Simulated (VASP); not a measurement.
Write the native input for VASP 6.6.1 that does the following.

| Property | Result |
| --- | --- |
| Task | relaxation of cell and atoms |
| Functional | LDA |
| Potentials or basis | VASP PAW LDA potentials, release 64 (P) |
| Cutoff | 500 eV |
| k mesh | 8 × 8 × 8 |
| Occupations | fermi-dirac, width 0.05 eV |
| Spin | no spin polarisation |
| Dipole correction | no |
| Further INCAR settings | ALGO = Normal; EDIFF = 1e-07; IBRION = 2; EDIFFG = -0.03; NSW = 80; ISIF = 3 |

The structure of P lies in POSCAR:

```
P
1.0
    1.7257251800      0.9963479000      3.1296800100
   -1.7257251800      0.9963479000      3.1296800100
    0.0000000000     -1.9926957900      3.1296800100
P
2
Direct
    0.2270802500      0.2270802500      0.2270802500
    0.7729197500      0.7729197500      0.7729197500
```

The input as run:

INCAR

```
PREC = Accurate
ENCUT = 500
EDIFF = 1E-7
ISMEAR = -1
SIGMA = 0.05
LREAL = False
LASPH = True
NELM = 120
ALGO = Normal
ISIF = 3
LWAVE = False
LCHARG = False
IBRION = 2
NSW = 80
EDIFFG = -0.03
GGA_COMPAT = False
NELMIN = 4
```

KPOINTS

```
regular mesh
0
Gamma
  8 8 8
```

Potentials or basis: VASP PAW LDA potentials, release 64 (P).

Launch:

```sh
$ cat potpaw_LDA.64/P/POTCAR > POTCAR
$ mpirun -np 1 vasp_std > vasp.out
```

Results of the run:

| Item | Value |
| --- | --- |
| Relaxed volume | 14.93 Å³/atom |
| Relaxed cell | a = 3.561 Å, b = 3.561 Å, c = 3.561 Å, α = 57.16°, β = 57.16°, γ = 57.16° |
| Space group after relaxing (to 0.1 Å) | R-3m (No. 166) |
| Energy gained by relaxing | 17.7 meV/atom |
| Ionic steps | 9 |
| Pressure after relaxing | 0.0 GPa |
| Largest force after relaxing | 0.015 eV/Å |
| Band gap on the k mesh | zero (bands 5 and 6 overlap by 1.04 eV) |

Wall time 75 s on 1 thread of Intel Xeon 8481C, with other jobs on the host, peak memory 0.14 GiB.
